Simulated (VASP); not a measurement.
# Ga2Te2O (P-6m2) in VASP: single point with PBE

Aim: the single point of Ga2Te2O with PBE.

Everything below comes from runs of VASP 6.6.1. Logs are shortened: lines on timing, memory, paths and dates and some standing lists are left out, and cuts for length are marked.

## 1. The cell of the first run

Symmetry: P-6m2, No. 187, hexagonal system. The conventional cell has a = 5.260 Å, b = 5.260 Å, c = 4.977 Å, α = 90.00°, β = 90.00°, γ = 120.00°. Ga (site symmetry -6m2) has 2 Ga at 2.49 Å and 3 O at 3.04 Å within 3.3 Å. Within 3.3 Å of Ga (site symmetry -6m2) lie 2 Ga at 2.49 Å and 6 Te at 3.04 Å. Te (site symmetry -6m2) has 9 Ga at 3.04 to 3.93 Å and 3 Te at 3.04 Å and 6 O at 3.93 Å within 4.0 Å. Te (site symmetry -6m2) has 2 O at 2.49 Å and 3 Ga at 3.04 Å and 3 Te at 3.04 Å within 3.3 Å. O (site symmetry -6m2) has 2 Te at 2.49 Å and 3 Ga at 3.04 Å within 3.3 Å.

The cell was generated, and may not be a known phase.

## 2. Single point, PBE

INCAR

```
PREC = Accurate ; ENCUT = 600
EDIFF = 1E-6 ; ISMEAR = 0
SIGMA = 0.15 ; LREAL = False
LASPH = True ; NELM = 120
ALGO = Normal ; ISIF = 2
LWAVE = False ; LCHARG = False
GGA = PE ; NBANDS = 30
GGA_COMPAT = False
```

KPOINTS

```
regular mesh
0
Gamma
  3 3 2
```

POSCAR

```
Ga2Te2O
1.0
    5.2604082764      0.0000000000      0.0000000000
   -2.6302041382      4.5556472017      0.0000000000
    0.0000000000      0.0000000000      4.9768322317
Ga Te O
2 2 1
Direct
    0.3333333333      0.6666666667      0.5000000000
    0.3333333333      0.6666666667      0.0000000000
    0.0000000000      0.0000000000      0.0000000000
    0.6666666667      0.3333333333      0.0000000000
    0.6666666667      0.3333333333      0.5000000000
```

Potentials or basis: VASP PAW PBE potentials, release 64 (Ga_d, Te, O).

The run is started by

```console
> cat potpaw_PBE.64/Ga_d/POTCAR potpaw_PBE.64/Te/POTCAR potpaw_PBE.64/O/POTCAR > POTCAR
> mpirun -np 1 vasp_std > vasp.out
```

OUTCAR:

```text
PREC = Accurate
   ENCUT = 600
   EDIFF = 1E-6
   ISMEAR = 0
   LREAL = False
   LASPH = True
   NELM = 120
   ISIF = 2
   GGA = PE

 ion  position               nearest neighbor table
   1  0.333  0.667  0.500-   2 2.49   2 2.49
   2  0.333  0.667  0.000-   1 2.49   1 2.49   3 3.04   4 3.04   4 3.04   3 3.04   3 3.04   4 3.04

   3  0.000  0.000  0.000-   2 3.04   4 3.04   4 3.04   2 3.04   4 3.04   2 3.04
   4  0.667  0.333  0.000-   5 2.49   5 2.49   2 3.04   3 3.04   2 3.04   3 3.04   3 3.04   2 3.04

   5  0.667  0.333  0.500-   4 2.49   4 2.49

  LATTYP: Found a hexagonal cell.
 ALAT       =     5.2604082764
 C/A-ratio  =     0.9460923887

  Lattice vectors:

 A1 = (   5.2604082764,   0.0000000000,   0.0000000000)
 A2 = (  -2.6302041382,   4.5556472017,   0.0000000000)
 A3 = (   0.0000000000,   0.0000000000,   4.9768322317)

Analysis of symmetry for initial positions (statically):
=====================================================================
 Subroutine PRICEL returns:
 Original cell was already a primitive cell.

 Routine SETGRP: Setting up the symmetry group for a
 hexagonal supercell.

 Subroutine GETGRP returns: Found 12 space group operations
 (whereof 12 operations were pure point group operations)
 out of a pool of 24 trial point group operations.

The static configuration has the point symmetry D_3h.

Analysis of symmetry for dynamics (positions and initial velocities):
=====================================================================
 Subroutine PRICEL returns:
 Original cell was already a primitive cell.

 Routine SETGRP: Setting up the symmetry group for a
 hexagonal supercell.

 Subroutine GETGRP returns: Found 12 space group operations
 (whereof 12 operations were pure point group operations)
 out of a pool of 24 trial point group operations.

The dynamic configuration has the point symmetry D_3h.

 Subroutine INISYM returns: Found 12 space group operations
 (whereof 12 operations are pure point group operations),
 and found     1 'primitive' translations

----------------------------------------------------------------------------------------

                                     Primitive cell

  volume of cell :     119.2676

  direct lattice vectors                    reciprocal lattice vectors
     5.260408276  0.000000000  0.000000000     0.190099313  0.109753890  0.000000000
    -2.630204138  4.555647202  0.000000000     0.000000000  0.219507779  0.000000000
     0.000000000  0.000000000  4.976832232     0.000000000  0.000000000  0.200931025

  length of vectors
     5.260408276  5.260408276  4.976832232     0.219507779  0.219507779  0.200931025

  position of ions in fractional coordinates (direct lattice)
     0.333333333  0.666666667  0.500000000
     0.333333333  0.666666667  0.000000000
     0.000000000  0.000000000  0.000000000
     0.666666667  0.333333333  0.000000000
     0.666666667  0.333333333  0.500000000

  ion indices of the primitive-cell ions
   primitive index   ion index
                 1           1
                 2           2
                 3           3
                 4           4
                 5           5

----------------------------------------------------------------------------------------

 KPOINTS: regular mesh

Automatic generation of k-mesh.
 Grid dimensions read from file:
 generate k-points for:    3    3    2

 Generating k-lattice:

  Cartesian coordinates                     Fractional coordinates (reciprocal lattice)
     0.063366438  0.036584630  0.000000000     0.333333333  0.000000000  0.000000000
     0.000000000  0.073169260  0.000000000     0.000000000  0.333333333  0.000000000
     0.000000000  0.000000000  0.100465512     0.000000000  0.000000000  0.500000000

  Length of vectors
     0.073169260  0.073169260  0.100465512

  Shift w.r.t. Gamma in fractional coordinates (k-lattice)
     0.000000000  0.000000000  0.000000000

 Subroutine IBZKPT returns following result:
 ===========================================

 Found      6 irreducible k-points:

 Following reciprocal coordinates:
            Coordinates               Weight
  0.000000  0.000000  0.000000      1.000000
  0.333333  0.000000  0.000000      6.000000
  0.333333  0.333333  0.000000      2.000000
  0.000000  0.000000  0.500000      1.000000
  0.333333  0.000000  0.500000      6.000000
  0.333333  0.333333  0.500000      2.000000
   k-points           NKPTS =      6   k-points in BZ     NKDIM =      6   number of bands    NBANDS=     30
   number of dos      NEDOS =    301   number of ions     NIONS =      5
   total plane-waves  NPLWV =  70560
   dimension x,y,z NGX =    42 NGY =   42 NGZ =   40
   dimension x,y,z NGXF=    84 NGYF=   84 NGZF=   80
   ions per type =               2   2   1
   NGX,Y,Z   is equivalent  to a cutoff of  13.27, 13.27, 13.36 a.u.
   NGXF,Y,Z  is equivalent  to a cutoff of  26.55, 26.55, 26.72 a.u.
 SYSTEM =  unknown system
   PREC   = accura    normal or accurate (medium, high low for compatibility)
   ISTART =      0    job   : 0-new  1-cont  2-samecut
   ICHARG =      2    charge: 1-file 2-atom 10-const
   ISPIN  =      1    spin polarized calculation?
   LNONCOLLINEAR =      F non collinear calculations
   LSORBIT =      F    spin-orbit coupling
   LASPH  =      T    aspherical Exc in radial PAW
   ENCUT  =  600.0 eV  44.10 Ry    6.64 a.u.  10.51 10.51  9.94*2*pi/ulx,y,z
   NELM   =    120;   NELMIN=  2; NELMDL= -5     # of ELM steps
   EDIFF  = 0.1E-05   stopping-criterion for ELM
   LREAL  =      F    real-space projection
   EDIFFG = 0.1E-04   stopping-criterion for IOM
   NSW    =      0    number of steps for IOM
   IBRION =     -1    ionic relax: 0-MD 1-quasi-New 2-CG
   NFREE  =      0    steps in history (QN), initial steepest desc. (CG)
   ISIF   =      2    stress and relaxation
   ISYM   =      2    0-nonsym 1-usesym 2-fastsym
   POTIM  = 0.5000    time-step for ionic-motion
   TEBEG  =    0.0;   TEEND  =   0.0 temperature during run
   PSTRESS=    0.0 pullay stress
   NELECT =      44.0000    total number of electrons
   NUPDOWN=      -1.0000    fix difference up-down
   EMIN   =  10.00;   EMAX   =-10.00  energy-range for DOS
   EFERMI =   0.00;   METHOD = LEGACY
   ISMEAR =     0;   SIGMA  =   0.15  broadening in eV -4-tet -1-fermi 0-gaus
   EFERMI_NEDOS =   21; number of points for ismear=-14 and -15
   IALGO  =     38    algorithm
   IMIX   =      4    mixing-type and parameters
     AMIX     =   0.40;   BMIX     =  1.00
     AMIX_MAG =   1.60;   BMIX_MAG =  1.00
  volume/ion in A,a.u.               =      23.85       160.97
  Fermi-wavevector in a.u.,A,eV,Ry     =   1.174135  2.218794 18.756912  1.378594
  Thomas-Fermi vector in A             =   2.310537
   LORBIT       =      0    0 simple, 1 ext, 2 COOP (PROOUT), +10 PAW based schemes
   GGA     = PE    functional components
   LHFCALC =     F    Hartree Fock is set to
   AEXX    =    0.0000 exact exchange contribution
   IVDW    =     0    specifies the selected vdW correction
   LEPSILON=     F    determine dielectric tensor
   LRPA    =     F    only Hartree local field effects (RPA)
 non-spin polarized calculation
 Gauss-broadening in eV      SIGMA  =   0.15
  energy-cutoff  :      600.00
  volume of cell :      119.27
 maximum number of plane-waves:      4015
 NGX is ok and might be reduce to    42

 number of electron      44.0000006 magnetization

 Free energy of the ion-electron system (eV)
  ---------------------------------------------------
  ext. energy  EPLUGINS =         0.00000000
  ---------------------------------------------------
  free energy    TOTEN  =       -16.01640491 eV

  energy without entropy =      -15.96387285  energy(sigma->0) =      -15.99013888

 E-fermi :   4.6040     XC(G=0):  -9.5692

 val. band max:        4.3981768248   @ k =   0.3333   0.0000   0.0000
 cond. band min:       4.7075891717   @ k =   0.3333   0.0000   0.5000
 fundamental gap:      0.3094123469
 Fermi energy:         4.6040248241

 k-point     1 :       0.0000    0.0000    0.0000
  band No.  band energies     occupation
      1     -11.5273      2.00000
      2     -10.2235      2.00000
      3     -10.0434      2.00000
      4     -10.0434      2.00000
      5      -9.9988      2.00000
      6      -9.9988      2.00000
[... 22 lines left out ...]
     29      11.5040      0.00000
     30      11.5040      0.00000

 k-point     2 :       0.3333    0.0000    0.0000
  band No.  band energies     occupation
      1     -11.4942      2.00000
      2     -10.2204      2.00000
      3     -10.0506      2.00000
      4     -10.0371      2.00000
      5     -10.0004      2.00000
      6      -9.9990      2.00000
[... 22 lines left out ...]
     29      10.2015      0.00000
     30      10.5628      0.00000

 k-point     3 :       0.3333    0.3333    0.0000
  band No.  band energies     occupation
      1     -11.4791      2.00000
      2     -10.2190      2.00000
      3     -10.0471      2.00000
      4     -10.0417      2.00000
      5     -10.0002      2.00000
      6     -10.0000      2.00000
[... 22 lines left out ...]
     29      10.4765      0.00000
     30      12.2284      0.00000

 k-point     4 :       0.0000    0.0000    0.5000
  band No.  band energies     occupation
      1     -11.3356      2.00000
      2     -10.0409      2.00000
      3     -10.0409      2.00000
      4      -9.9914      2.00000
      5      -9.9170      2.00000
      6      -9.9170      2.00000
[... 22 lines left out ...]
     29      11.4221      0.00000
     30      11.4221      0.00000

 k-point     5 :       0.3333    0.0000    0.5000
  band No.  band energies     occupation
      1     -11.3295      2.00000
      2     -10.0534      2.00000
      3     -10.0348      2.00000
      4      -9.9624      2.00000
      5      -9.9172      2.00000
      6      -9.9171      2.00000
[... 22 lines left out ...]
     29      11.2949      0.00000
     30      11.3794      0.00000

 k-point     6 :       0.3333    0.3333    0.5000
  band No.  band energies     occupation
      1     -11.3265      2.00000
      2     -10.0482      2.00000
      3     -10.0445      2.00000
      4      -9.9527      2.00000
      5      -9.9180      2.00000
      6      -9.9165      2.00000
[... 22 lines left out ...]
     29      10.7919      0.00000
     30      10.8689      0.00000

------------------------ aborting loop because EDIFF is reached ----------------------------------------

  FORCE on cell =-STRESS in cart. coord.  units (eV):
  Direction    XX          YY          ZZ          XY          YZ          ZX
  --------------------------------------------------------------------------------------
  -------------------------------------------------------------------------------------
  Total        0.1141113      0.1141113     -0.0663708      0.0000000      0.0000000      0.0000000
  in kB        1.5329096      1.5329096     -0.8915903      0.0000000      0.0000000      0.0000000
  external PRESSURE =       0.7247430 kB  Pullay stress =       0.0000000 kB

 VOLUME and BASIS-vectors are now :
 -----------------------------------------------------------------------------
  energy-cutoff  :      600.00
  volume of cell :      119.27
      direct lattice vectors                 reciprocal lattice vectors
     5.260408276  0.000000000  0.000000000     0.190099313  0.109753890  0.000000000
    -2.630204138  4.555647202  0.000000000     0.000000000  0.219507779  0.000000000
     0.000000000  0.000000000  4.976832232     0.000000000  0.000000000  0.200931025

 POSITION                                       TOTAL-FORCE (eV/Angst)
 -----------------------------------------------------------------------------------
     -0.00000      3.03710      2.48842        -0.000000      0.000000      0.000000
     -0.00000      3.03710      0.00000         0.000000      0.000000      0.000000
      0.00000      0.00000      0.00000        -0.000000     -0.000000      0.000000
      2.63020      1.51855      0.00000         0.000000     -0.000000      0.000000
      2.63020      1.51855      2.48842         0.000000     -0.000000      0.000000
 -----------------------------------------------------------------------------------
    total drift:                               -0.000000      0.000000     -0.000000

  FREE ENERGIE OF THE ION-ELECTRON SYSTEM (eV)
  ---------------------------------------------------
  free  energy   TOTEN  =       -16.0164049094 eV

  energy  without entropy=      -15.9638728497  energy(sigma->0) =      -15.99013888
```

Wall time 23 s (1 thread of Intel Xeon 8481C, shared host); peak memory 0.26 GiB.

Results:

* Free energy: -16.0164 eV
* Pressure: 0.1 GPa
* Band gap on the k mesh: zero (bands 22 and 23 overlap by 1.16 eV)

Stress tensor (GPa, compression positive):
```
 0.15  0.00  0.00
 0.00  0.15  0.00
 0.00  0.00 -0.09
```

Caveat: the k points lie up to 0.63 Å⁻¹ apart, too coarse for converged energies and pressures of a metal; spin-orbit coupling is left out, which moves the levels of the heavy elements.

The gap in the log of VASP goes by the Fermi energy; the results here count the filled bands.